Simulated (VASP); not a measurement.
# CuO (C2/c) in VASP: electric field gradients with PBE

Aim: the electric field gradients of CuO with PBE.

Program: VASP 6.6.1. These are calculated values, not measurements. Logs are shortened: lines on timing, memory, paths and dates and some standing lists are left out, and cuts for length are marked.

## (1) The cell of the first run

Symmetry: C2/c, No. 15, monoclinic system. Conventional cell: a = 4.684 Å, b = 3.423 Å, c = 5.129 Å, α = 90.00°, β = 99.54°, γ = 90.00°. Cu (site symmetry -1) has 4 O at 1.95 to 1.96 Å within 2.6 Å. Within 3.0 Å of O (site symmetry 2) lie 6 Cu at 1.95 to 2.78 Å and 6 O at 2.62 to 2.90 Å.

## (2) Electric field gradients, PBE

INCAR

```
SYSTEM = CuO
PREC = Accurate ; ENCUT = 520
EDIFF = 1E-8 ; ISMEAR = -1
SIGMA = 0.05 ; LREAL = .FALSE.
LASPH = .TRUE. ; NELM = 60
ALGO = Normal ; ISIF = 2
LWAVE = .FALSE. ; LCHARG = .FALSE.
GGA = PE ; LEFG = .TRUE.
NBANDS = 25
```

KPOINTS

```
regular mesh
0
G
  15 15 8
  0 0 0
```

POSCAR

```
CuO
1.0
    2.3418500000     -1.7113000000      0.0000000000
    2.3418500000      1.7113000000      0.0000000000
   -0.8500300000      0.0000000000      5.0578700000
Cu O
2 2
Direct
    0.0000000000      0.5000000000      0.0000000000
    0.5000000000      0.0000000000      0.5000000000
    0.5816000000      0.4184000000      0.2500000000
    0.4184000000      0.5816000000      0.7500000000
```

Potentials or basis: VASP PAW PBE potentials, release 64 (Cu, O).

Launch:

```bash
$ cat potpaw_PBE.64/Cu/POTCAR potpaw_PBE.64/O/POTCAR > POTCAR
$ mpirun -np 1 vasp_std > vasp.out
```

OUTCAR:

```text
SYSTEM = CuO
   PREC = Accurate
   ENCUT = 520
   EDIFF = 1E-8
   ISMEAR = -1
   LREAL = .FALSE.
   LASPH = .TRUE.
   NELM = 60
   ISIF = 2
   GGA = PE

 ion  position               nearest neighbor table
   1  0.000  0.500  0.000-   3 1.95   4 1.95   4 1.96   3 1.96
   2  0.500  0.000  0.500-   4 1.95   3 1.95   4 1.96   3 1.96
   3  0.582  0.418  0.250-   2 1.95   1 1.95   2 1.96   1 1.96
   4  0.418  0.582  0.750-   1 1.95   2 1.95   2 1.96   1 1.96

  LATTYP: Found a base centered monoclinic cell.
 ALAT       =     4.6837000000
 B/A-ratio  =     0.7307470589
 C/A-ratio  =     1.0950319242
 COS(beta)  =    -0.1657365915

  Lattice vectors:

 A1 = (   2.3418500000,  -1.7113000000,   0.0000000000)
 A2 = (   2.3418500000,   1.7113000000,   0.0000000000)
 A3 = (  -0.8500300000,   0.0000000000,   5.0578700000)

Analysis of symmetry for initial positions (statically):
=====================================================================
 Subroutine PRICEL returns:
 Original cell was already a primitive cell.

 Routine SETGRP: Setting up the symmetry group for a
 base centered monoclinic supercell.

 Subroutine GETGRP returns: Found  4 space group operations
 (whereof  2 operations were pure point group operations)
 out of a pool of  4 trial point group operations.

The static configuration has the point symmetry S_2 .
 The point group associated with its full space group is C_2h.

Analysis of symmetry for dynamics (positions and initial velocities):
=====================================================================
 Subroutine PRICEL returns:
 Original cell was already a primitive cell.

 Routine SETGRP: Setting up the symmetry group for a
 base centered monoclinic supercell.

 Subroutine GETGRP returns: Found  4 space group operations
 (whereof  2 operations were pure point group operations)
 out of a pool of  4 trial point group operations.

The dynamic configuration has the point symmetry S_2 .
 The point group associated with its full space group is C_2h.

 Subroutine INISYM returns: Found  4 space group operations
 (whereof  2 operations are pure point group operations),
 and found     1 'primitive' translations

----------------------------------------------------------------------------------------

[... 141 lines left out ...]

  energy without entropy =      -19.51417759  energy(sigma->0) =      -19.52325166

 E-fermi :   5.7252     XC(G=0): -11.9150

 val. band max:        5.7235972389   @ k =  -0.0667  -0.4000   0.1250
 cond. band min:       5.7254193528   @ k =   0.0667   0.0000   0.2500
 fundamental gap:      0.0018221139
 Fermi energy:         5.7251622554

 k-point     1 :       0.0000    0.0000    0.0000
  band No.  band energies     occupation
      1     -14.2139      2.00000
      2     -12.8875      2.00000
      3      -2.4331      2.00000
      4       0.1585      2.00000
      5       0.5551      2.00000
      6       2.4035      2.00000
[... 661 lines left out ...]
     24      21.1744      0.00000
     25      22.0836      0.00000

 [... further k-points ...]

------------------------ aborting loop because EDIFF is reached ----------------------------------------

  FORCE on cell =-STRESS in cart. coord.  units (eV):
  Direction    XX          YY          ZZ          XY          YZ          ZX
  --------------------------------------------------------------------------------------
  -------------------------------------------------------------------------------------
  Total        1.5854213      1.8342764      1.4406449      0.0000000      0.0000000     -0.2951893
  in kB       62.6574012     72.4924015     56.9356972      0.0000000      0.0000000    -11.6661702
  external PRESSURE =      64.0285000 kB  Pullay stress =       0.0000000 kB

 VOLUME and BASIS-vectors are now :
 -----------------------------------------------------------------------------
  energy-cutoff  :      520.00
  volume of cell :       40.54
      direct lattice vectors                 reciprocal lattice vectors
     2.341850000 -1.711300000  0.000000000     0.213506416 -0.292175539  0.035882073
     2.341850000  1.711300000  0.000000000     0.213506416  0.292175539  0.035882073
    -0.850030000  0.000000000  5.057870000     0.000000000  0.000000000  0.197711685

 POSITION                                       TOTAL-FORCE (eV/Angst)
 -----------------------------------------------------------------------------------
      1.17092      0.85565      0.00000        -0.000000      0.000000      0.000000
      0.74591     -0.85565      2.52894        -0.000000     -0.000000      0.000000
      2.12934     -0.27928      1.26447         0.000000      0.222451      0.000000
      1.70433      0.27928      3.79340        -0.000000     -0.222451     -0.000000
 -----------------------------------------------------------------------------------
    total drift:                                0.000000      0.000000     -0.000000

  FREE ENERGIE OF THE ION-ELECTRON SYSTEM (eV)
  ---------------------------------------------------
  free  energy   TOTEN  =       -19.5323257323 eV

  energy  without entropy=      -19.5141775928  energy(sigma->0) =      -19.52325166

 Electric field gradients (V/A^2)
---------------------------------------------------------------------
 ion       V_xx      V_yy      V_zz      V_xy      V_xz      V_yz
---------------------------------------------------------------------
   1      -2.584   -11.451    14.035   -17.627    -6.350    -7.896
   2      -2.584   -11.451    14.035    17.627    -6.350     7.896
   3      13.514   -24.406    10.892     0.000   -16.337    -0.000
   4      13.514   -24.406    10.892     0.000   -16.337     0.000
---------------------------------------------------------------------

 Electric field gradients after diagonalization (V/A^2)
 (convention: |V_zz| > |V_xx| > |V_yy|)
----------------------------------------------------------------------
 ion       V_xx      V_yy      V_zz     asymmetry (V_yy - V_xx)/ V_zz
----------------------------------------------------------------------
   1      16.502    11.154   -27.656       0.193
   2      16.502    11.154   -27.656       0.193
   3     -24.406    -4.187    28.593       0.707
   4     -24.406    -4.187    28.593       0.707
----------------------------------------------------------------------

           NMR quadrupolar parameters

 Cq : quadrupolar parameter    Cq=e*Q*V_zz/h
 eta: asymmetry parameters     (V_yy - V_xx)/ V_zz
 Q  : nuclear electric quadrupole moment in mb (millibarn)
----------------------------------------------------------------------
 ion       Cq(MHz)       eta       Q (mb)
----------------------------------------------------------------------
   1      -0.067       0.193       1.000
   2      -0.067       0.193       1.000
   3       0.069       0.707       1.000
   4       0.069       0.707       1.000
----------------------------------------------------------------------
```

OSZICAR:

```text
N       E                     dE             d eps       ncg     rms          rms(c)
DAV:   1     0.292458645881E+03    0.29246E+03   -0.16449E+04 26178   0.216E+03
DAV:   2     0.101902778041E+02   -0.28227E+03   -0.26031E+03 24892   0.396E+02
DAV:   3    -0.244753771609E+02   -0.34666E+02   -0.32764E+02 30164   0.154E+02
DAV:   4    -0.256336855768E+02   -0.11583E+01   -0.11524E+01 30569   0.301E+01
DAV:   5    -0.256543214390E+02   -0.20636E-01   -0.20626E-01 31839   0.357E+00    0.174E+01
DAV:   6    -0.229561118212E+02    0.26982E+01   -0.34969E+01 34826   0.150E+02    0.132E+01
DAV:   7    -0.194692597920E+02    0.34869E+01   -0.97686E+00 29593   0.114E+02    0.259E+00
DAV:   8    -0.195673540754E+02   -0.98094E-01   -0.15041E+00 26034   0.844E+00    0.161E+00
DAV:   9    -0.195365630252E+02    0.30791E-01   -0.57454E-02 41918   0.635E+00    0.497E-01
DAV:  10    -0.195328112477E+02    0.37518E-02   -0.12774E-02 36622   0.182E+00    0.320E-01
DAV:  11    -0.195322671939E+02    0.54405E-03   -0.59125E-03 36969   0.697E-01    0.489E-02
DAV:  12    -0.195322892217E+02   -0.22028E-04   -0.26426E-04 30980   0.179E-01    0.279E-02
DAV:  13    -0.195323277387E+02   -0.38517E-04   -0.47562E-05 37095   0.792E-02    0.110E-02
DAV:  14    -0.195323258991E+02    0.18395E-05   -0.16579E-06 40974   0.371E-02    0.551E-03
DAV:  15    -0.195323257468E+02    0.15231E-06   -0.16556E-06 36699   0.138E-02    0.664E-04
DAV:  16    -0.195323257032E+02    0.43655E-07   -0.54759E-08 36973   0.396E-03    0.227E-04
DAV:  17    -0.195323257253E+02   -0.22075E-07   -0.92134E-09 14830   0.129E-03    0.803E-05
DAV:  18    -0.195323257323E+02   -0.70022E-08   -0.22942E-09 13455   0.751E-04
   1 F= -.19532326E+02 E0= -.19523252E+02  d E =-.181481E-01
```

Run time: 8 min. Hardware: 1 thread of Intel Xeon 8481C, shared host; peak memory 0.5 GiB.

What came out:

```yaml
Free_energy: -19.5323 eV
Pressure: 6.4 GPa
Largest_force: 0.222 eV/Å
Band_gap_on_the_k_mesh: zero (bands 17 and 18 overlap by 0.71 eV)
Largest_electric_field_gradient_by_atom: Cu -27.7; O +28.6 V/Å²
```

Forces on the atoms (eV/Å):
```
Cu   0.000  0.000  0.000
Cu   0.000  0.000  0.000
O    0.000  0.222  0.000
O    0.000 -0.222  0.000
```

Levels at points of the mesh, in eV from the Fermi level:
| k point | band 15 | band 16 | band 17 | band 18 | band 19 | band 20 |
| --- | --- | --- | --- | --- | --- | --- |
| (0.00, 0.00, 0.00) | -2.18 | -1.68 | 0.21 | 0.94 | 1.72 | 6.04 |
| (0.00, 0.00, 0.50) | -1.52 | -1.52 | 0.24 | 0.24 | 3.94 | 3.94 |

Electric field gradients, principal values (V/Å²):
```tsv
atom	least	middle	greatest (by size)
1 Cu	11.154	16.502	-27.656
2 Cu	11.154	16.502	-27.656
3 O	-4.187	-24.406	28.593
4 O	-4.187	-24.406	28.593
```

Caveat: the cell stands under pressure; without QUAD_EFG the Cq values of the log hold for a quadrupole moment of 1 mb, not for the nuclei; semilocal functionals often make such compounds metallic where correlation or magnetic order opens a gap, which also shifts bond lengths. With open d or f shells a metallic result of PBE can be an artefact of self-interaction; +U or a hybrid may open a gap.
